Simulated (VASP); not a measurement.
# NiS4 (I4_1/amd) in VASP: further runs, part 2 of 2

VASP 6.6.1. Earlier steps stand in the parts before.

### Step 4. Single point, r2SCAN

POSCAR

```
NiS4
1.0
   -3.7482900000      3.7482900000      3.3473750000
    3.7482900000     -3.7482900000      3.3473750000
    3.7482900000      3.7482900000     -3.3473750000
S Ni
8 2
Direct
    0.3520000000      0.7950000000      0.5570000000
    0.7950000000      0.7380000000      0.4430000000
    0.7380000000      0.7950000000      0.9430000000
    0.7950000000      0.3520000000      0.0570000000
    0.6480000000      0.2050000000      0.4430000000
    0.2050000000      0.6480000000      0.9430000000
    0.2620000000      0.2050000000      0.0570000000
    0.2050000000      0.2620000000      0.5570000000
    0.1250000000      0.8750000000      0.2500000000
    0.8750000000      0.1250000000      0.7500000000
```

INCAR.step1

```
  PREC = Accurate
  ENCUT = 520
  ISMEAR = 0
  SIGMA = 0.01
  LREAL = F
  LASPH = T
  NELM = 100
  NBANDS = 45
  GGA = PE
  ALGO = Normal
  EDIFF = 1E-4
  LWAVE = T
  LCHARG = F
```

INCAR.step2

```
  PREC = Accurate
  ENCUT = 520
  EDIFF = 1E-6
  ISMEAR = 0
  SIGMA = 0.01
  LREAL = F
  LASPH = T
  NELM = 100
  ALGO = Normal
  ISIF = 2
  LWAVE = F
  LCHARG = F
  METAGGA = R2SCAN
  LMIXTAU = T
  NBANDS = 45
  ISTART = 1
```

KPOINTS

```
regular mesh
0
Gamma
  4 4 4
```

Potentials or basis: VASP PAW PBE potentials, release 64 (S, Ni).

The run is started by

```sh
cat potpaw_PBE.64/S/POTCAR potpaw_PBE.64/Ni/POTCAR > POTCAR
cp INCAR.step1 INCAR
mpirun -np 1 vasp_std > vasp.out
cp INCAR.step2 INCAR
mpirun -np 1 vasp_std > vasp.out
```

OUTCAR:

```text
PREC = Accurate
   ENCUT = 520
   EDIFF = 1E-6
   ISMEAR = 0
   LREAL = F
   LASPH = T
   NELM = 100
   ISIF = 2
   METAGGA = R2SCAN
   ISTART = 1

 ion  position               nearest neighbor table
   1  0.352  0.795  0.557-   9 2.36  10 2.64
   2  0.795  0.738  0.443-  10 2.36   9 2.64
   3  0.738  0.795  0.943-   9 2.36  10 2.64
   4  0.795  0.352  0.057-  10 2.36   9 2.64
   5  0.648  0.205  0.443-  10 2.36   9 2.64
   6  0.205  0.648  0.943-   9 2.36  10 2.64
   7  0.262  0.205  0.057-  10 2.36   9 2.64
   8  0.205  0.262  0.557-   9 2.36  10 2.64
   9  0.125  0.875  0.250-   1 2.36   6 2.36   3 2.36   8 2.36   7 2.64   2 2.64   5 2.64   4 2.64

  10  0.875  0.125  0.750-   4 2.36   5 2.36   2 2.36   7 2.36   3 2.64   8 2.64   6 2.64   1 2.64

  LATTYP: Found a body centered tetragonal cell.
 ALAT       =     7.4965800000
 C/A-ratio  =     0.8930405598

  Lattice vectors:

 A1 = (  -3.7482900000,   3.7482900000,   3.3473750000)
 A2 = (   3.7482900000,  -3.7482900000,   3.3473750000)
 A3 = (   3.7482900000,   3.7482900000,  -3.3473750000)

Analysis of symmetry for initial positions (statically):
=====================================================================
 Subroutine PRICEL returns:
 Original cell was already a primitive cell.

 Routine SETGRP: Setting up the symmetry group for a
 body centered tetragonal supercell.

 Subroutine GETGRP returns: Found 16 space group operations
 (whereof  4 operations were pure point group operations)
 out of a pool of 16 trial point group operations.

The static configuration has the point symmetry C_2h.
 The point group associated with its full space group is D_4h.

Analysis of symmetry for dynamics (positions and initial velocities):
=====================================================================
 Subroutine PRICEL returns:
 Original cell was already a primitive cell.

[... 138 lines left out ...]
   LHFCALC =     F    Hartree Fock is set to
   AEXX    =    0.0000 exact exchange contribution
   IVDW    =     0    specifies the selected vdW correction
   LEPSILON=     F    determine dielectric tensor
   LRPA    =     F    only Hartree local field effects (RPA)
 non-spin polarized calculation
 Gauss-broadening in eV      SIGMA  =   0.01
  energy-cutoff  :      520.00
  volume of cell :      188.12
 maximum number of plane-waves:      5112
 NGX is ok and might be reduce to    48
   NGX = 23   NGY = 23   NGZ = 23

 number of electron      67.9999975 magnetization

 Free energy of the ion-electron system (eV)
  ---------------------------------------------------
  ext. energy  EPLUGINS =         0.00000000
  ---------------------------------------------------
  free energy    TOTEN  =       -80.47230612 eV

  energy without entropy =      -80.47151920  energy(sigma->0) =      -80.47191266

 E-fermi :   4.4722     XC(G=0): -10.6995

 val. band max:        4.4691198446   @ k =  -0.2500   0.2500   0.2500
 cond. band min:       4.4793609053   @ k =   0.5000   0.5000   0.2500
 fundamental gap:      0.0102410607
 Fermi energy:         4.4722233230

 k-point     1 :       0.0000    0.0000    0.0000
  band No.  band energies     occupation
      1     -10.7019      2.00000
      2      -8.3879      2.00000
      3      -8.3879      2.00000
      4      -8.2385      2.00000
      5      -8.1532      2.00000
      6      -7.8520      2.00000
[... 613 lines left out ...]
     44      10.3671      0.00000
     45      12.0443      0.00000

------------------------ aborting loop because EDIFF is reached ----------------------------------------

  FORCE on cell =-STRESS in cart. coord.  units (eV):
  Direction    XX          YY          ZZ          XY          YZ          ZX
  --------------------------------------------------------------------------------------
  -------------------------------------------------------------------------------------
  Total       -8.5824883     -8.5824883    -19.5512220      0.0000000     -0.0000000      0.0000000
  in kB      -73.0959092    -73.0959092   -166.5151536      0.0000000     -0.0000000      0.0000000
  external PRESSURE =    -104.2356573 kB  Pullay stress =       0.0000000 kB

 VOLUME and BASIS-vectors are now :
 -----------------------------------------------------------------------------
  energy-cutoff  :      520.00
  volume of cell :      188.12
      direct lattice vectors                 reciprocal lattice vectors
    -3.748290000  3.748290000  3.347375000     0.000000000  0.133394161  0.149370776
     3.748290000 -3.748290000  3.347375000     0.133394161  0.000000000  0.149370776
     3.748290000  3.748290000 -3.347375000     0.133394161  0.133394161  0.000000000

 POSITION                                       TOTAL-FORCE (eV/Angst)
 -----------------------------------------------------------------------------------
      3.74829      0.42731      1.97495        -0.000000     -0.138093      0.812406
      1.44684      1.87414      3.64864         0.138093      0.000000      0.812406
      3.74829      3.32098      1.97495         0.000000      0.138093      0.812406
     -1.44684      1.87415      3.64864        -0.138093      0.000000      0.812406
     -0.00000      3.32098      1.37242        -0.000000      0.138093     -0.812406
      5.19513      1.87414     -0.30126         0.138093      0.000000     -0.812406
     -0.00000      0.42731      1.37242        -0.000000     -0.138093     -0.812406
      2.30145      1.87414     -0.30126        -0.138093     -0.000000     -0.812406
      3.74829     -1.87414      2.51053        -0.000000      0.000000      0.000000
      0.00000      5.62243      0.83684        -0.000000      0.000000      0.000000
 -----------------------------------------------------------------------------------
    total drift:                               -0.000000     -0.000000      0.000000

  FREE ENERGIE OF THE ION-ELECTRON SYSTEM (eV)
  ---------------------------------------------------
  free  energy   TOTEN  =       -80.4723061199 eV

  energy  without entropy=      -80.4715191974  energy(sigma->0) =      -80.47191266
```

Run time: 16 min. Hardware: 1 thread of Oxide Virtual Turin-like, shared host; peak memory 0.36 GiB.

What came out:

```yaml
Free_energy: -80.4723 eV
Pressure: -10.4 GPa
Largest_force: 0.824 eV/Å
Band_gap_on_the_k_mesh: zero (bands 34 and 35 overlap by 0.60 eV)
```

Forces in eV/Å, atoms in the order of the input:
```
S    0.000 -0.138  0.812
S    0.138  0.000  0.812
S    0.000  0.138  0.812
S   -0.138  0.000  0.812
S    0.000  0.138 -0.812
S    0.138  0.000 -0.812
S    0.000 -0.138 -0.812
S   -0.138  0.000 -0.812
Ni   0.000  0.000  0.000
Ni   0.000  0.000  0.000
```

Stress tensor (GPa, compression positive):
```
 -7.31   0.00   0.00
  0.00  -7.31   0.00
  0.00   0.00 -16.65
```

Levels at points of the mesh, in eV from the Fermi level:
| k point | band 32 | band 33 | band 34 | band 35 | band 36 | band 37 |
| --- | --- | --- | --- | --- | --- | --- |
| (0.00, 0.00, 0.00) | 0.11 | 0.11 | 0.19 | 0.20 | 0.31 | 0.77 |
| (0.50, 0.00, 0.00) | -0.60 | -0.10 | 0.02 | 0.26 | 0.27 | 0.29 |
| (0.50, 0.50, 0.00) | -0.88 | -0.24 | -0.24 | 0.07 | 0.07 | 0.78 |
| (0.50, 0.50, 0.50) | -0.70 | -0.41 | -0.41 | -0.41 | -0.41 | 0.34 |

Caveat: the stress differs along the axes, from -17 to -7 GPa; the PAW data sets were made with another functional, which shifts forces and pressure a little; the run has no spin polarisation. With open d or f shells a metallic result of r2SCAN can be an artefact of self-interaction; +U or a hybrid may open a gap.

### Step 5. Single point, r2SCAN

POSCAR is that of step 4.

INCAR.step1

```
SYSTEM = NiS4
PREC = Accurate
ENCUT = 520
ISMEAR = 1
SIGMA = 0.005
LREAL = .False.
LASPH = .True.
NELM = 100
NBANDS = 45
GGA = PE
ALGO = Normal
EDIFF = 1E-4
LWAVE = .True.
LCHARG = .False.
```

INCAR.step2

```
SYSTEM = NiS4
PREC = Accurate
ENCUT = 520
EDIFF = 1E-6
ISMEAR = 1
SIGMA = 0.005
LREAL = .False.
LASPH = .True.
NELM = 100
ALGO = Normal
ISIF = 2
LWAVE = .False.
LCHARG = .False.
METAGGA = R2SCAN
LMIXTAU = .True.
NBANDS = 45
ISTART = 1
```

KPOINTS

```
Automatic mesh
0
Gamma
  4 4 4
  0 0 0
```

The run is started by

```sh
cat potpaw_PBE.64/S/POTCAR potpaw_PBE.64/Ni/POTCAR > POTCAR
cp INCAR.step1 INCAR
mpirun -np 1 vasp_std > vasp.out
cp INCAR.step2 INCAR
mpirun -np 1 vasp_std > vasp.out
```

Run time: 16 min. Hardware: 1 thread of Oxide Virtual Turin-like, shared host; peak memory 0.37 GiB.

Results (log left out):

* Free energy: -80.4719 eV
* Pressure: -10.4 GPa
* Largest force: 0.830 eV/Å
* Band gap on the k mesh: zero (bands 34 and 35 overlap by 0.60 eV)

Forces in eV/Å, atoms in the order of the input:
```
S    0.000 -0.140  0.818
S    0.140  0.000  0.818
S    0.000  0.140  0.818
S   -0.140  0.000  0.818
S    0.000  0.140 -0.818
S    0.140  0.000 -0.818
S    0.000 -0.140 -0.818
S   -0.140  0.000 -0.818
Ni   0.000  0.000  0.000
Ni   0.000  0.000  0.000
```

Stress tensor (GPa, compression positive):
```
 -7.23   0.00   0.00
  0.00  -7.23   0.00
  0.00   0.00 -16.81
```

Levels at points of the mesh, in eV from the Fermi level:
```
           k point  band 30  band 31  band 32  band 33  band 34  band 35  band 36  band 37  band 38  band 39
(0.00, 0.00, 0.00)    -0.44     0.03     0.11     0.11     0.19     0.19     0.31     0.77     0.79     0.79
(0.50, 0.00, 0.00)    -0.84    -0.79    -0.60    -0.10     0.01     0.25     0.26     0.29     0.89     1.01
(0.50, 0.50, 0.00)    -0.99    -0.88    -0.88    -0.24    -0.24     0.07     0.07     0.78     0.78     0.97
(0.50, 0.50, 0.50)    -1.54    -0.70    -0.70    -0.42    -0.42    -0.41    -0.41     0.33     0.33     0.69
```

Caveat: the stress differs along the axes, from -17 to -7 GPa; the PAW data sets were made with another functional, which shifts forces and pressure a little; the run has no spin polarisation.

### Step 6. Overview

| level | smearing | gap on the mesh (eV) | pressure (GPa) | largest force (eV/Å) |
| --- | --- | --- | --- | --- |
| RPBE | fermi-dirac 0.1 eV | none | -6.6 | 0.62 |
| r2SCAN | fermi-dirac 0.1 eV | none | -10.3 | 0.79 |
| r2SCAN | gaussian 0.01 eV | none | -10.4 | 0.82 |
| r2SCAN | methfessel-paxton 0.005 eV | none | -10.4 | 0.83 |

Alike in all rows: task single point; potentials or basis VASP PAW PBE potentials, release 64 (S, Ni); no spin polarisation; cell as given; k mesh 4 × 4 × 4; cutoff (eV) 520.

The pressure there spans -10.4 GPa (r2SCAN) to -6.6 GPa (RPBE); a positive pressure means that this level wants a larger cell, a negative one a smaller.

Caveats: the PAW data sets were made with another functional, which shifts forces and pressure a little; the run has no spin polarisation; the stress differs along the axes, from -17 to -7 GPa (at least some runs); the stress differs along the axes, from -12 to -4 GPa (at least some runs); the stress differs along the axes, from -16 to -7 GPa (at least some runs).

Total energies depend on the potentials used, so only differences within one code and one set of settings carry meaning.

The gap in the log of VASP goes by the Fermi energy; the results here count the filled bands.